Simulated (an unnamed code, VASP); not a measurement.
## Two plane-wave programs on LuH3

The input INCAR:

```
SYSTEM = LuH3
PREC     = Accurate       ! precision mode
ENCUT    = 520            ! plane-wave cutoff, eV
EDIFF    = 1E-7           ! SCF threshold, eV
ISMEAR   = -1             ! smearing method
SIGMA    = 0.15           ! smearing width, eV
LREAL    = .FALSE.        ! projectors in reciprocal space
LASPH    = .TRUE.         ! aspherical terms in the spheres
NELM     = 60             ! most SCF steps
ALGO     = Normal         ! electronic algorithm
ISIF     = 2              ! what is computed and relaxed
LWAVE    = .FALSE.        ! write WAVECAR
LCHARG   = .FALSE.        ! write CHGCAR
GGA      = PS             ! functional
NBANDS   = 22             ! bands
```

Contents of KPOINTS:

```
Automatic mesh
0
G
  11 11 11
  0 0 0
```

POSCAR

```
LuH3
1.0
   -1.6740810000      1.6740810000      2.7822020000
    1.6740810000     -1.6740810000      2.7822020000
    1.6740810000      1.6740810000     -2.7822020000
Lu H
1 3
Direct
    0.0000000000      0.0000000000      0.0000000000
    0.7500000000      0.2350664335      0.4850664335
    0.2500000000      0.7500000000      0.5000000000
    0.5000000000      0.5000000000      0.0000000000
```

Input for the unnamed code:

```yaml
crystal:
  lattice:
    - [-1.674081, 1.674081, 2.782202]
    - [1.674081, -1.674081, 2.782202]
    - [1.674081, 1.674081, -2.782202]
  atoms:
    - { symbol: Lu, position: [0.0, 0.0, 0.0] }
    - { symbol: H, position: [0.7499999999999999, 0.2350664334640917, 0.48506643346409156] }
    - { symbol: H, position: [0.25, 0.75, 0.5] }
    - { symbol: H, position: [0.5, 0.5, 0.0] }
basis:
  ecutwfc: 557.833418042754
kpoints:
  mp_grid:
    grid: [11, 11, 11]
hamiltonian:
  xc: pbesol
  pseudopotentials:
    kind: paw
scf:
  occupations:
    method: fermi_dirac
    width: 0.15
output:
  forces: true
```

Alike in both runs: task single point; functional PBEsol; k mesh 11 × 11 × 11; occupations fermi-dirac, width 0.15 eV; no spin polarisation.

```csv
,VASP,unnamed code
version,VASP 6.6.1,unnamed code
potentials or method,"VASP PAW PBE potentials, release 64 (Lu, H), cutoff 520 eV","plane waves, PAW"
valence electrons in the cell,28,28
```

|  | VASP | unnamed code | unnamed code less VASP |
| --- | --- | --- | --- |
| rms of the force components (eV/Å) | 0.068 | 0.068 | -0.0006 |

VASP's potentials were made for PBE, not for PBEsol. Atom by atom the forces differ by 0.001 eV/Å (rms over components).

Neither program's run includes spin-orbit coupling.

Cost of the runs:

- unnamed code: 34 s of wall time on 1 thread of an Intel Xeon at 2.3 GHz.

Each time is that of a single run on a shared host, so it is rough. A run may also have computed things that aren't shown. The unnamed code was a development build.
